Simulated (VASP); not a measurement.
Input of a VASP 6.6.1 run:

INCAR

```
SYSTEM = Al4B3Sb
PREC     = Accurate       ! precision mode
ENCUT    = 500            ! plane-wave cutoff, eV
EDIFF    = 1E-7           ! SCF threshold, eV
ISMEAR   = 0              ! smearing method
SIGMA    = 0.2            ! smearing width, eV
LREAL    = .False.        ! projectors in reciprocal space
LASPH    = .True.         ! aspherical terms in the spheres
NELM     = 120            ! most SCF steps
ALGO     = Normal         ! electronic algorithm
ISIF     = 3              ! what is computed and relaxed
LWAVE    = .False.        ! write WAVECAR
LCHARG   = .False.        ! write CHGCAR
GGA      = PE             ! functional
IBRION   = 2              ! ionic algorithm
NSW      = 36             ! ionic steps
EDIFFG   = -0.08          ! ionic threshold
GGA_COMPAT= .False.      
NELMIN   = 4
```

The input KPOINTS:

```
Automatic mesh
0
Gamma
  5 5 2
  0 0 0
```

File POSCAR:

```
Al4B3Sb
1.0
    3.5090982400      0.0000000000      0.0000000000
    0.0000000000      3.5090982400      0.0000000000
    0.0000000000      0.0000000000      9.9443372400
Al B Sb
4 3 1
Direct
    0.0000000000      0.0000000000      0.2470706600
    0.5000000000      0.5000000000      0.0000000000
    0.0000000000      0.0000000000      0.7529293400
    0.5000000000      0.5000000000      0.5000000000
    0.5000000000      0.5000000000      0.7503884400
    0.0000000000      0.0000000000      0.5000000000
    0.5000000000      0.5000000000      0.2496115600
    0.0000000000      0.0000000000      0.0000000000
```

Potentials or basis: VASP PAW PBE potentials, release 64 (Al, B, Sb).

The run is started by

```sh
$ cat potpaw_PBE.64/Al/POTCAR potpaw_PBE.64/B/POTCAR potpaw_PBE.64/Sb/POTCAR > POTCAR
$ mpirun -np 1 vasp_std > vasp.out
```

Question: Predict the relaxed cell.

Answer: a = 3.539 Å, b = 3.539 Å, c = 9.664 Å, α = 90.00°, β = 90.00°, γ = 90.00°.

Question: Predict the relaxed volume.

Answer: 15.13 Å³/atom.

Forces in eV/Å, atoms in the order of the input:
```
Al   0.000  0.000  0.039
Al   0.000  0.000  0.000
Al   0.000  0.000 -0.039
Al   0.000  0.000  0.000
B    0.000  0.000  0.012
B    0.000  0.000  0.000
B    0.000  0.000 -0.012
Sb   0.000  0.000  0.000
```

Caveat: the relaxation stopped at a loose force limit of 0.08 eV/Å, so its end isn't a converged minimum.

The PBE cell relaxation behind this (8 atoms in its input) took 2.8 min of wall time on one MPI rank of Intel Xeon 8481C. The host was shared with other jobs, which can slow a run.
